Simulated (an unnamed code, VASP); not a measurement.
One calculation of GeB4P, two programs

```
Ge B P
1.0
     0.00000    3.39869    3.39869
     3.39869    0.00000    3.39869
     3.39869    3.39869    0.00000
Ge B P
1 4 1
Direct
  0.00000 0.00000 0.00000
  0.33932 0.33932 0.33932
  0.33932 0.33932 0.98204
  0.33932 0.98204 0.33932
  0.98204 0.33932 0.33932
  0.50000 0.50000 0.50000
```

Alike in both runs: functional PBE; k mesh 4 × 4 × 4; occupations gaussian, width 0.1 eV; no spin polarisation.

The unnamed code relaxed the structure, and its values are those at the end. VASP's run is a single point on that final structure, the one shown.

|  | VASP | unnamed code |
| --- | --- | --- |
| version | VASP 6.6.1 | unnamed code |
| potentials or method | VASP PAW PBE potentials, release 64 (Ge_d, B, P) | scalar-relativistic, plane waves, PAW |
| plane-wave cutoff (eV) | 520 | 420 |
| valence electrons in the cell | 31 | 31 |

|  | VASP | unnamed code | unnamed code less VASP |
| --- | --- | --- | --- |
| gap on the k mesh at the Fermi level (eV) | none | none | - |
| pressure (GPa) | -0.2 | -0.1 | +0.16 |
| rms of the force components (eV/Å) | 0.018 | 0.001 | -0.0163 |

A gap of «none» marks a metal or a gap that the smearing closes.

The k mesh is coarse, so the values compare programs but aren't converged.

How long it took:

|  | unnamed code | VASP |
| --- | --- | --- |
| wall time | 26 s | not given |
| run on | 1 thread | 1 core |
| processor | Arm Neoverse V1 | virtual AMD Turin |
| launch command | `dft run input.yaml --threads 1 --pin off --max-ram 2560MiB --backend cpu --events-out ev --progress --plain --runs-dir out` | `mpirun -np 1 vasp_std > vasp.out` |

Each run was timed once on a host shared with other jobs, which can slow it. The unnamed code's time covers its whole relaxation, of 8 steps. The unnamed code was a development build.
